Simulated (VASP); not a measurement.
Runs of VASP 6.6.1 on Li2Pt. The structure is that of space group P6/mmm (No. 191), or close to it. The cells are those of the table. 

```tsv
task	cell	gap on the mesh (eV)	pressure (GPa)
single point	a = 3.740, b = 3.740, c = 2.591 Å, angles 90.0, 90.0, 120.0°, 3 atoms	none	20.2
single point	a = 4.005, b = 4.005, c = 2.588 Å, angles 90.0, 90.0, 120.0°, 3 atoms	none	5.1
single point	a = 4.114, b = 4.114, c = 2.607 Å, angles 90.0, 90.0, 120.0°, 3 atoms	none	(a)
relaxation of cell and atoms	relaxed to 20 GPa from a = 3.490, b = 3.490, c = 3.839 Å, angles 90.0, 90.0, 120.0°, 3 atoms	none	20.0
relaxation of cell and atoms	relaxed to 10 GPa from a = 3.490, b = 3.490, c = 3.839 Å, angles 90.0, 90.0, 120.0°, 3 atoms	none	10.1
```

Alike in all rows: level LDA; potentials or basis VASP PAW LDA potentials, release 64 (Pt, Li_sv); no spin polarisation; k mesh 8 × 8 × 7; cutoff (eV) 750; smearing gaussian 0.1 eV.

Question: Estimate the missing entries.

Answer: (a) 0.0.

Caveats: spin-orbit coupling is left out, which moves the levels of the heavy elements; the cell stands under pressure (at least some runs); the cell is relaxed towards a set pressure, so the run minimises the enthalpy, not the energy (at least some runs).

A k mesh can miss the band edges, and the runs leave out spin-orbit coupling on Pt.

A gap of «none» marks levels without a gap at the run's occupations.

Wall times with 3 atoms in the input: LDA single point (3 runs), 9.9 to 37 s each; LDA cell relaxation (2 runs), 1.8 to 6.1 min each. They ran on one MPI rank of Intel Xeon 8481C. Launch command: `mpirun -np 1 vasp_std > vasp.out`. The times give a sense of scale, and aren't a controlled comparison. The hosts were shared with other jobs, which can slow a run.
